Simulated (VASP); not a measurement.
# Na (Pmmn) in VASP: single point with revPBE

Aim: the single point of Na with revPBE.

Everything below comes from runs of VASP 6.6.1. Logs are shortened: lines on timing, memory, paths and dates and some standing lists are left out, and cuts for length are marked.

### Step 1. The cell of the first run

Symmetry: Pmmn, No. 59, orthorhombic system. Conventional cell: a = 3.758 Å, b = 5.268 Å, c = 3.758 Å, α = 90.00°, β = 90.00°, γ = 90.00°. Na (site symmetry mm2) has 12 Na at 3.40 to 4.22 Å within 4.5 Å.

### Step 2. Single point, revPBE

The input, INCAR:

```
PREC = Accurate
ENCUT = 500
EDIFF = 1E-6
ISMEAR = 0
SIGMA = 0.15
LREAL = False
LASPH = True
NELM = 120
ALGO = Normal
ISIF = 2
LWAVE = False
LCHARG = False
GGA = RE
NBANDS = 14
GGA_COMPAT = False
```

The input, KPOINTS:

```
regular mesh
0
Gamma
  12 12 10
```

The input, POSCAR:

```
Na
1.0
    0.0000000000     -3.7580792051      0.0000000000
   -3.7580792051      0.0000000000      0.0000000000
    0.0000000000      0.0000000000     -5.2675445391
Na
2
Direct
    0.5000000000      0.6094671979      0.5000000000
    0.0000000000     -0.1094671979      0.0000000000
```

Potentials or basis: VASP PAW PBE potentials, release 64 (Na_pv).

On the command line:

```sh
$ cat potpaw_PBE.64/Na_pv/POTCAR > POTCAR
$ mpirun -np 1 vasp_std > vasp.out
```

OUTCAR:

```text
PREC = Accurate
   ENCUT = 500
   EDIFF = 1E-6
   ISMEAR = 0
   LREAL = False
   LASPH = True
   NELM = 120
   ISIF = 2
   GGA = RE

 ion  position               nearest neighbor table
   1  0.500  0.609  0.500-
   2  0.000  0.891  0.000-

  LATTYP: Found a simple tetragonal cell.
 ALAT       =     3.7580792051
 C/A-ratio  =     1.4016587335

  Lattice vectors:

 A1 = (   0.0000000000,  -3.7580792051,   0.0000000000)
 A2 = (  -3.7580792051,   0.0000000000,   0.0000000000)
 A3 = (   0.0000000000,   0.0000000000,  -5.2675445391)

Analysis of symmetry for initial positions (statically):
=====================================================================
 Subroutine PRICEL returns:
 Original cell was already a primitive cell.

 Routine SETGRP: Setting up the symmetry group for a
 simple tetragonal supercell.

 Subroutine GETGRP returns: Found  8 space group operations
 (whereof  4 operations were pure point group operations)
 out of a pool of 16 trial point group operations.

The static configuration has the point symmetry C_2v.
 The point group associated with its full space group is D_2h.

Analysis of symmetry for dynamics (positions and initial velocities):
=====================================================================
 Subroutine PRICEL returns:
 Original cell was already a primitive cell.

 Routine SETGRP: Setting up the symmetry group for a
 simple tetragonal supercell.

 Subroutine GETGRP returns: Found  8 space group operations
 (whereof  4 operations were pure point group operations)
 out of a pool of 16 trial point group operations.

The dynamic configuration has the point symmetry C_2v.
 The point group associated with its full space group is D_2h.

 Subroutine INISYM returns: Found  8 space group operations
 (whereof  4 operations are pure point group operations),
 and found     1 'primitive' translations

----------------------------------------------------------------------------------------

                                     Primitive cell

  volume of cell :      74.3944

  direct lattice vectors                    reciprocal lattice vectors
     0.000000000 -3.758079205  0.000000000     0.000000000 -0.266093381  0.000000000
    -3.758079205  0.000000000  0.000000000    -0.266093381  0.000000000  0.000000000
     0.000000000  0.000000000 -5.267544539     0.000000000  0.000000000 -0.189841774

  length of vectors
     3.758079205  3.758079205  5.267544539     0.266093381  0.266093381  0.189841774

  position of ions in fractional coordinates (direct lattice)
     0.500000000  0.609467198  0.500000000
     0.000000000  0.890532802  0.000000000

  ion indices of the primitive-cell ions
   primitive index   ion index
                 1           1
                 2           2

----------------------------------------------------------------------------------------

 KPOINTS: regular mesh

Automatic generation of k-mesh.
 Grid dimensions read from file:
 generate k-points for:   12   12   10

 Generating k-lattice:

  Cartesian coordinates                     Fractional coordinates (reciprocal lattice)
     0.000000000 -0.022174448  0.000000000     0.083333333  0.000000000  0.000000000
    -0.022174448  0.000000000  0.000000000     0.000000000  0.083333333  0.000000000
     0.000000000  0.000000000 -0.018984177     0.000000000  0.000000000  0.100000000

  Length of vectors
     0.022174448  0.022174448  0.018984177

  Shift w.r.t. Gamma in fractional coordinates (k-lattice)
     0.000000000  0.000000000  0.000000000

 Subroutine IBZKPT returns following result:
 ===========================================

 Found    294 irreducible k-points:

 Following reciprocal coordinates:
            Coordinates               Weight
  0.000000  0.000000  0.000000      1.000000
  0.083333  0.000000  0.000000      2.000000
  0.000000  0.083333  0.000000      2.000000
  0.166667  0.000000  0.000000      2.000000
  0.000000  0.166667  0.000000      2.000000
  0.250000  0.000000  0.000000      2.000000
[... 16 lines left out ...]
  0.500000  0.083333  0.000000      2.000000
 -0.083333  0.500000  0.000000      2.000000
 [... further k-points ...]
   k-points           NKPTS =    294   k-points in BZ     NKDIM =    294   number of bands    NBANDS=     14
   number of dos      NEDOS =    301   number of ions     NIONS =      2
   total plane-waves  NPLWV =  31360
   dimension x,y,z NGX =    28 NGY =   28 NGZ =   40
   dimension x,y,z NGXF=    56 NGYF=   56 NGZF=   80
   ions per type =               2
   NGX,Y,Z   is equivalent  to a cutoff of  12.39, 12.39, 12.62 a.u.
   NGXF,Y,Z  is equivalent  to a cutoff of  24.77, 24.77, 25.25 a.u.
 SYSTEM =  unknown system
   PREC   = accura    normal or accurate (medium, high low for compatibility)
   ISTART =      0    job   : 0-new  1-cont  2-samecut
   ICHARG =      2    charge: 1-file 2-atom 10-const
   ISPIN  =      1    spin polarized calculation?
   LNONCOLLINEAR =      F non collinear calculations
   LSORBIT =      F    spin-orbit coupling
   LASPH  =      T    aspherical Exc in radial PAW
   ENCUT  =  500.0 eV  36.75 Ry    6.06 a.u.   6.85  6.85  9.60*2*pi/ulx,y,z
   NELM   =    120;   NELMIN=  2; NELMDL= -5     # of ELM steps
   EDIFF  = 0.1E-05   stopping-criterion for ELM
   LREAL  =      F    real-space projection
   EDIFFG = 0.1E-04   stopping-criterion for IOM
   NSW    =      0    number of steps for IOM
   IBRION =     -1    ionic relax: 0-MD 1-quasi-New 2-CG
   NFREE  =      0    steps in history (QN), initial steepest desc. (CG)
   ISIF   =      2    stress and relaxation
   ISYM   =      2    0-nonsym 1-usesym 2-fastsym
   POTIM  = 0.5000    time-step for ionic-motion
   TEBEG  =    0.0;   TEEND  =   0.0 temperature during run
   PSTRESS=    0.0 pullay stress
   NELECT =      14.0000    total number of electrons
   NUPDOWN=      -1.0000    fix difference up-down
   EMIN   =  10.00;   EMAX   =-10.00  energy-range for DOS
   EFERMI =   0.00;   METHOD = LEGACY
   ISMEAR =     0;   SIGMA  =   0.15  broadening in eV -4-tet -1-fermi 0-gaus
   EFERMI_NEDOS =   21; number of points for ismear=-14 and -15
   IALGO  =     38    algorithm
   IMIX   =      4    mixing-type and parameters
     AMIX     =   0.40;   BMIX     =  1.00
     AMIX_MAG =   1.60;   BMIX_MAG =  1.00
  volume/ion in A,a.u.               =      37.20       251.02
  Fermi-wavevector in a.u.,A,eV,Ry     =   0.938147  1.772840 11.974753  0.880119
  Thomas-Fermi vector in A             =   2.065329
   LORBIT       =      0    0 simple, 1 ext, 2 COOP (PROOUT), +10 PAW based schemes
   GGA     = RE    functional components
   LHFCALC =     F    Hartree Fock is set to
   AEXX    =    0.0000 exact exchange contribution
   IVDW    =     0    specifies the selected vdW correction
   LEPSILON=     F    determine dielectric tensor
   LRPA    =     F    only Hartree local field effects (RPA)
 non-spin polarized calculation
 Gauss-broadening in eV      SIGMA  =   0.15
  energy-cutoff  :      500.00
  volume of cell :       74.39
 maximum number of plane-waves:      1924
   NGX = 13   NGY = 13   NGZ = 19

 number of electron      13.9999975 magnetization

 Free energy of the ion-electron system (eV)
  ---------------------------------------------------
  ext. energy  EPLUGINS =         0.00000000
  ---------------------------------------------------
  free energy    TOTEN  =        -2.28875973 eV

  energy without entropy =       -2.27763646  energy(sigma->0) =       -2.28319810

 E-fermi :   0.4295     XC(G=0):  -6.3617

 val. band max:        0.4198764212   @ k =  -0.3333   0.4167   0.2000
 cond. band min:       0.4326783019   @ k =   0.4167   0.0833   0.5000
 fundamental gap:      0.0128018806
 Fermi energy:         0.4295188528

 k-point     1 :       0.0000    0.0000    0.0000
  band No.  band energies     occupation
      1     -24.6029      2.00000
      2     -24.5696      2.00000
      3     -24.5532      2.00000
      4     -24.5495      2.00000
      5     -24.5479      2.00000
      6     -24.5470      2.00000
      7      -2.8365      2.00000
      8       2.2321      0.00000
      9       2.8166      0.00000
     10       6.7657      0.00000
     11       7.4285      0.00000
     12       7.5122      0.00000
     13       8.8608      0.00000
     14      11.4064      0.00000

 k-point     2 :       0.0833    0.0000    0.0000
  band No.  band energies     occupation
      1     -24.6018      2.00000
      2     -24.5705      2.00000
      3     -24.5537      2.00000
      4     -24.5493      2.00000
      5     -24.5488      2.00000
      6     -24.5479      2.00000
      7      -2.7600      2.00000
      8       2.2983      0.00000
      9       2.8768      0.00000
     10       5.8436      0.00000
     11       7.4807      0.00000
     12       7.7948      0.00000
     13       9.6771      0.00000
     14      10.3473      0.00000

 k-point     3 :       0.0000    0.0833    0.0000
  band No.  band energies     occupation
      1     -24.6026      2.00000
      2     -24.5694      2.00000
      3     -24.5543      2.00000
      4     -24.5507      2.00000
      5     -24.5480      2.00000
      6     -24.5470      2.00000
      7      -2.7602      2.00000
      8       2.2986      0.00000
      9       2.8844      0.00000
     10       5.7837      0.00000
     11       7.5750      0.00000
     12       7.7686      0.00000
     13       9.6496      0.00000
     14      10.4838      0.00000
[... 324 lines left out ...]
 k-point    23 :       0.5000    0.0833    0.0000
  band No.  band energies     occupation
      1     -24.5780      2.00000
      2     -24.5780      2.00000
      3     -24.5735      2.00000
      4     -24.5735      2.00000
      5     -24.5488      2.00000
      6     -24.5488      2.00000
      7      -0.0835      2.00000
      8      -0.0835      2.00000
      9       4.7020      0.00000
     10       4.7020      0.00000
     11       5.6283      0.00000
     12       5.6283      0.00000
     13       8.6657      0.00000
     14       8.6657      0.00000

 k-point    24 :      -0.0833    0.5000    0.0000
  band No.  band energies     occupation
      1     -24.5969      2.00000
      2     -24.5717      2.00000
      3     -24.5672      2.00000
      4     -24.5660      2.00000
      5     -24.5502      2.00000
      6     -24.5479      2.00000
      7      -0.1497      2.00000
      8      -0.0107      1.99997
      9       4.5722      0.00000
     10       4.8737      0.00000
     11       5.5317      0.00000
     12       5.5441      0.00000
     13       8.4857      0.00000
     14       8.9557      0.00000

 [... further k-points ...]

------------------------ aborting loop because EDIFF is reached ----------------------------------------

  FORCE on cell =-STRESS in cart. coord.  units (eV):
  Direction    XX          YY          ZZ          XY          YZ          ZX
  --------------------------------------------------------------------------------------
  -------------------------------------------------------------------------------------
  Total       -0.1305171      0.4595000      0.6972302      0.0000000      0.0000000      0.0000000
  in kB       -2.8108515      9.8959166     15.0157388      0.0000000      0.0000000      0.0000000
  external PRESSURE =       7.3669346 kB  Pullay stress =       0.0000000 kB

 VOLUME and BASIS-vectors are now :
 -----------------------------------------------------------------------------
  energy-cutoff  :      500.00
  volume of cell :       74.39
      direct lattice vectors                 reciprocal lattice vectors
     0.000000000 -3.758079205  0.000000000     0.000000000 -0.266093381  0.000000000
    -3.758079205  0.000000000  0.000000000    -0.266093381  0.000000000  0.000000000
     0.000000000  0.000000000 -5.267544539     0.000000000  0.000000000 -0.189841774

 POSITION                                       TOTAL-FORCE (eV/Angst)
 -----------------------------------------------------------------------------------
     -2.29043     -1.87904     -2.63377         0.241178      0.000000      0.000000
     -3.34669      0.00000      0.00000        -0.241178      0.000000      0.000000
 -----------------------------------------------------------------------------------
    total drift:                               -0.000000     -0.000000     -0.000000

  FREE ENERGIE OF THE ION-ELECTRON SYSTEM (eV)
  ---------------------------------------------------
  free  energy   TOTEN  =        -2.2887597298 eV

  energy  without entropy=       -2.2776364622  energy(sigma->0) =       -2.28319810
```

Run time: 2.7 min. Hardware: 1 thread of Intel Xeon 8481C, shared host; peak memory 0.33 GiB.

What came out:

| Property | Result |
| --- | --- |
| Free energy | -2.2888 eV |
| Pressure | 0.7 GPa |
| Largest force | 0.241 eV/Å |
| Band gap on the k mesh | zero (bands 7 and 8 overlap by 4.67 eV) |

Forces on the atoms (eV/Å):
```
Na   0.241  0.000  0.000
Na  -0.241  0.000  0.000
```

Stress tensor (GPa, compression positive):
```
-0.28  0.00  0.00
 0.00  0.99  0.00
 0.00  0.00  1.50
```

Levels at points of the mesh, in eV from the Fermi level:
```csv
k point,band 5,band 6,band 7,band 8,band 9,band 10
"(0.00, 0.00, 0.00)",-24.98,-24.98,-3.27,1.80,2.39,6.34
"(0.50, 0.00, 0.00)",-24.98,-24.98,-0.59,-0.59,4.21,4.21
"(0.00, 0.50, 0.00)",-24.98,-24.98,-0.65,-0.51,4.08,4.37
"(0.50, 0.50, 0.00)",-24.99,-24.99,1.78,1.78,2.21,2.21
"(0.00, 0.00, 0.50)",-24.98,-24.98,-1.88,-1.88,7.41,7.41
"(0.50, 0.00, 0.50)",-24.98,-24.98,0.51,0.51,1.02,1.02
"(0.00, 0.50, 0.50)",-24.99,-24.99,0.57,0.57,0.94,0.94
"(0.50, 0.50, 0.50)",-24.98,-24.98,2.79,2.79,3.09,3.09
```

Caveat: the PAW data sets were made with another functional, which shifts forces and pressure a little.
